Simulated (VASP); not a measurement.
Set up this calculation in VASP 6.6.1, as the native input.

```yaml
Task: electric field gradients
Functional: PBE
Potentials_or_basis: VASP PAW PBE potentials, release 64 (Zn, Cu)
Cutoff: 520 eV
k_mesh: 14 × 14 × 14
Occupations: fermi-dirac, width 0.08 eV
Spin: no spin polarisation
Dipole_correction: no
Further_INCAR_settings: ALGO = Normal; EDIFF = 1e-08; NBANDS = 18
```

The structure of ZnCu lies in POSCAR:

```
ZnCu
1.0
    2.9252343038      0.0000000000      0.0000000000
    0.0000000000      2.9252343038      0.0000000000
    0.0000000000      0.0000000000      2.9252343038
Zn Cu
1 1
Direct
    0.5000000000      0.5000000000      0.5000000000
    0.0000000000      0.0000000000      0.0000000000
```

The input as run:

INCAR

```
ALGO = Normal ; EDIFF = 1E-8
ENCUT = 520 ; GGA = PE
ISIF = 2 ; ISMEAR = -1
LASPH = T ; LCHARG = F
LEFG = T ; LREAL = F
LWAVE = F ; NBANDS = 18
NELM = 60 ; PREC = Accurate
SIGMA = 0.08
```

KPOINTS

```
k-points
0
Gamma
  14 14 14
```

Potentials or basis: VASP PAW PBE potentials, release 64 (Zn, Cu).

Launch:

```sh
$ cat potpaw_PBE.64/Zn/POTCAR potpaw_PBE.64/Cu/POTCAR > POTCAR
$ mpirun -np 1 vasp_std > vasp.out
```

Results of the run:

```
Pressure                                : 5.5 GPa
Band gap on the k mesh                  : zero (an odd number of electrons rules out a gap without spin polarisation)
Largest electric field gradient by atom : under 0.05 V/Å² on every atom
```

Caveat: the cell stands under pressure.

Wall time 39 s on 1 thread of AMD EPYC 7R13 Processor (Zen 3) (shared host), peak memory 0.15 GiB.
